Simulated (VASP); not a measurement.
Set up this calculation in VASP 6.6.1, as the native input.

- Task: single point
- Functional: PBE
- Potentials or basis: VASP PAW PBE potentials, release 64 (Ga_d, As)
- Cutoff: 400 eV
- k mesh: 10 × 8 × 10
- Occupations: gaussian, width 0.1 eV
- Spin: no spin polarisation
- Dipole correction: no
- k mesh for the DOS: 15 × 12 × 15
- Occupations for the DOS: tetrahedron
- Further INCAR settings: ALGO = Normal; EDIFF = 1e-06; NBANDS = 26

GaAs:

```xyz
4
Lattice="4.1383 0.0000 0.0000 0.0000 5.8525 0.0000 0.0000 0.0000 4.0291" Properties=species:S:1:pos:R:3 pbc="T T T"
Ga    0.0000   -0.0091    0.0000
Ga    2.0692    2.9171    2.0145
As    0.0000    1.4722    2.0145
As    2.0692    4.3984    0.0000
```

The input as run:

POSCAR

```
GaAs
1.0
    4.1383133632      0.0000000000      0.0000000000
    0.0000000000      5.8524588836      0.0000000000
    0.0000000000      0.0000000000      4.0290517528
Ga As
2 2
Direct
    0.0000000000     -0.0015534738      0.0000000000
    0.5000000000      0.4984465262      0.5000000000
    0.0000000000      0.2515534738      0.5000000000
    0.5000000000      0.7515534738      0.0000000000
```

INCAR.step1

```
PREC = Accurate
ENCUT = 400
EDIFF = 1E-6
ISMEAR = 0
SIGMA = 0.1
LREAL = F
LASPH = T
NELM = 120
ALGO = Normal
ISIF = 2
LWAVE = F
LCHARG = T
GGA = PE
NBANDS = 26
GGA_COMPAT = F
NEDOS = 2001
LORBIT = 11
```

KPOINTS.step1

```
Automatic mesh
0
Gamma
  10 8 10
```

INCAR.step2

```
PREC = Accurate
ENCUT = 400
EDIFF = 1E-6
ISMEAR = -5
SIGMA = 0.1
LREAL = F
LASPH = T
NELM = 120
ALGO = Normal
ISIF = 2
LWAVE = F
LCHARG = F
GGA = PE
LORBIT = 11
NBANDS = 26
NEDOS = 2001
ICHARG = 11
GGA_COMPAT = F
```

KPOINTS.step2

```
Automatic mesh
0
Gamma
  15 12 15
```

Potentials or basis: VASP PAW PBE potentials, release 64 (Ga_d, As).

Command:

```sh
$ cat potpaw_PBE.64/Ga_d/POTCAR potpaw_PBE.64/As/POTCAR > POTCAR
$ cp INCAR.step1 INCAR
$ cp KPOINTS.step1 KPOINTS
$ mpirun -np 1 vasp_std > vasp.out
$ cp INCAR.step2 INCAR
$ cp KPOINTS.step2 KPOINTS
$ mpirun -np 1 vasp_std > vasp.out
```

It gave:

```
Valence electrons inside the program's atomic spheres : Ga 11.59; As 2.79
```

It took 7.5 min on 1 thread of Oxide Virtual Turin-like Processor (shared host), peak memory 0.67 GiB.
